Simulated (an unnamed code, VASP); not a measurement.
## Two plane-wave programs on Mg2SO

INCAR

```
PREC = Accurate ; ENCUT = 840
EDIFF = 1E-6 ; ISMEAR = -1
SIGMA = 0.02 ; LREAL = False
LASPH = True ; NELM = 120
ALGO = Normal ; ISIF = 2
LWAVE = False ; LCHARG = False
GGA = PE ; NBANDS = 24
GGA_COMPAT = False
```

The input KPOINTS:

```
regular mesh
0
Gamma
  10 10 10
```

POSCAR

```
Mg2SO
1.0
    1.6115140531      0.9304080724      5.5810405267
   -1.6115140531      0.9304080724      5.5810405267
    0.0000000000     -1.8608161447      5.5810405267
O S Mg
1 1 2
Direct
    1.0000000000      0.0000000000      0.0000000000
    0.5000000000      0.5000000000      0.5000000000
    0.2620368089      0.2620368089      0.2620368089
    0.7379631911      0.7379631911      0.7379631911
```

Input for the unnamed code:

```yaml
crystal:
  lattice:
    - [1.6115140531, 0.9304080724, 5.5810405267]
    - [-1.6115140531, 0.9304080724, 5.5810405267]
    - [0.0, -1.8608161447, 5.5810405267]
  atoms:
    - { symbol: O, position: [1.0, 0.0, 0.0] }
    - { symbol: S, position: [0.5, 0.5, 0.5] }
    - { symbol: Mg, position: [0.2620368089, 0.2620368089, 0.2620368089] }
    - { symbol: Mg, position: [0.7379631911, 0.7379631911, 0.7379631911] }
kpoints:
  mp_grid: { grid: [10, 10, 10] }
  band_path:
    path:
      - [0.0, 0.0, 0.0]
      - [0.5, 0.5, 0.5]
      - [0.8128277351, 0.1871722649, 0.5]
      - [0.5, -0.1871722649, 0.1871722649]
      - [0.5, 0.0, 0.0]
      - [0.3435861324, -0.3435861324, 0.0]
      - [0.6564138676, 0.0, 0.3435861324]
      - [0.5, 0.0, 0.5]
    npoints: 1
hamiltonian:
  xc: pbe
scf:
  occupations: { method: fermi_dirac, width: 0.02 }
  n_extra_bands: 5
output:
  forces: true
  stress: true
  eigenvalues: true
```

Change from the starting cell: epitaxial_xy strain -3.5%.

Alike in both runs: task single point; functional PBE; k mesh 10 × 10 × 10; occupations fermi-dirac, width 0.02 eV; no spin polarisation.

|  | VASP | unnamed code |
| --- | --- | --- |
| version | VASP 6.6.1 | unnamed code |
| potentials or method | VASP PAW PBE potentials, release 64 (O, S, Mg_sv) | plane waves, PAW |
| plane-wave cutoff (eV) | 840 | 420 |
| valence electrons in the cell | 32 | 32 |

VASP gave:

- pressure (GPa): 9.0
- traceless stress, the component that is largest in VASP (GPa): -5.88
- rms of the force components (eV/Å): 0.004

Problem. What did the unnamed code give for the same quantities?

Solution. Pressure (GPa): 9.2; traceless stress, the component that is largest in VASP (GPa): -5.94; rms of the force components (eV/Å): 0.005.

Atom by atom the forces differ by 0.001 eV/Å (rms over components). With one functional, cell and mesh, what is left measures potentials, basis and numerics.
